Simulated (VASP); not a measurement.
**Zn4SeO3: single point with PBE**

The system is Zn4SeO3.

```
Zn Se O
1.0
     4.81939    0.00000    0.00000
     0.00000    4.81939    0.00000
     0.00000    0.00000    4.81939
Zn Se O
4 1 3
Direct
  0.29603 0.29603 0.29603
  0.29603 0.70397 0.70397
  0.70397 0.29603 0.70397
  0.70397 0.70397 0.29603
  0.00000 0.00000 0.00000
  0.00000 0.00000 0.50000
  0.00000 0.50000 0.00000
  0.50000 0.00000 0.00000
```

The cell was generated, and may not be a known phase.

```json
{
 "Program": "VASP 6.6.1",
 "Task": "single point",
 "Functional": "PBE",
 "Potentials or basis": "VASP PAW PBE potentials, release 64 (Zn, Se, O)",
 "Cutoff": "600 eV",
 "k mesh": "2 × 2 × 2",
 "Occupations": "gaussian, width 0.15 eV",
 "Spin": "no spin polarisation"
}
```

```
Pressure               : 0.3 GPa
Largest force          : 0.053 eV/Å
Band gap on the k mesh : zero (bands 36 and 37 overlap by 4.07 eV)
```

Forces in eV/Å, atoms in the order of the input:
```
Zn   0.030  0.030  0.030
Zn   0.030 -0.030 -0.030
Zn  -0.030  0.030 -0.030
Zn  -0.030 -0.030  0.030
Se   0.000  0.000  0.000
O    0.000  0.000  0.000
O    0.000  0.000  0.000
O    0.000  0.000  0.000
```

Levels at points of the mesh, in eV from the Fermi level:
```csv
k point,band 33,band 34,band 35,band 36,band 37,band 38,band 39,band 40
"(0.00, 0.00, 0.00)",-4.22,-4.22,1.23,1.23,1.30,1.30,1.30,2.10
"(0.50, 0.00, 0.00)",-3.75,-3.61,-2.02,-1.46,1.01,1.01,1.56,1.56
"(0.50, 0.50, 0.00)",-3.38,-3.21,-2.02,-2.02,0.10,0.10,0.68,0.88
"(0.50, 0.50, 0.50)",-3.53,-3.00,-3.00,-3.00,-2.84,1.14,1.14,1.14
```

Wall time 21 s on 1 thread of Intel(R) Xeon(R) Processor (Emerald Rapids) (shared host), peak memory 0.24 GiB.

Caveat: the k points lie up to 0.65 Å⁻¹ apart, too coarse for converged energies and pressures of a metal.
